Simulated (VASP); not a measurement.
A run of VASP 6.6.1 is set up as follows.

Contents of POSCAR:

```
Pt
1.0
    1.9702235903      1.9702235903      0.0000000000
   -1.9702235903      1.9702235903      0.0000000000
    0.0000000000      1.9702235903      1.9702235903
Pt
1
Direct
    0.0000000000      0.0000000000      0.0000000000
```

The input INCAR.step1:

```
SYSTEM = Pt
PREC = Accurate
ENCUT = 550
ISMEAR = -1
SIGMA = 0.08
LREAL = .FALSE.
LASPH = .TRUE.
NELM = 120
NBANDS = 11
GGA = PE
ALGO = Normal
EDIFF = 1E-5
LWAVE = .TRUE.
LCHARG = .FALSE.
GGA_COMPAT = .FALSE.
```

INCAR.step2

```
SYSTEM = Pt
PREC = Accurate
ENCUT = 550
EDIFF = 1E-6
ISMEAR = -1
SIGMA = 0.08
LREAL = .FALSE.
LASPH = .TRUE.
NELM = 120
ALGO = Normal
ISIF = 2
LWAVE = .FALSE.
LCHARG = .FALSE.
METAGGA = R2SCAN
LMIXTAU = .TRUE.
NBANDS = 11
ISTART = 1
GGA_COMPAT = .FALSE.
```

The input KPOINTS:

```
Automatic mesh
0
G
  14 14 14
  0 0 0
```

Potentials or basis: VASP PAW PBE potentials, release 64 (Pt).

The run is started by

```sh
$ cat potpaw_PBE.64/Pt/POTCAR > POTCAR
$ cp INCAR.step1 INCAR
$ mpirun -np 1 vasp_std > vasp.out
$ cp INCAR.step2 INCAR
$ mpirun -np 1 vasp_std > vasp.out
```

(1) Estimate the band gap on the k mesh.

(2) What does it give for the pressure?

Results:

(1) zero (bands 5 and 6 overlap by 2.33 eV).

(2) 0.7 GPa.

Caveat: the PAW data sets were made with another functional, which shifts forces and pressure a little; spin-orbit coupling is left out, which moves the levels of the heavy elements.

The r2SCAN single point behind this took 52 s on one MPI rank of Intel Xeon 8481C. The host was shared, so the time is rough.
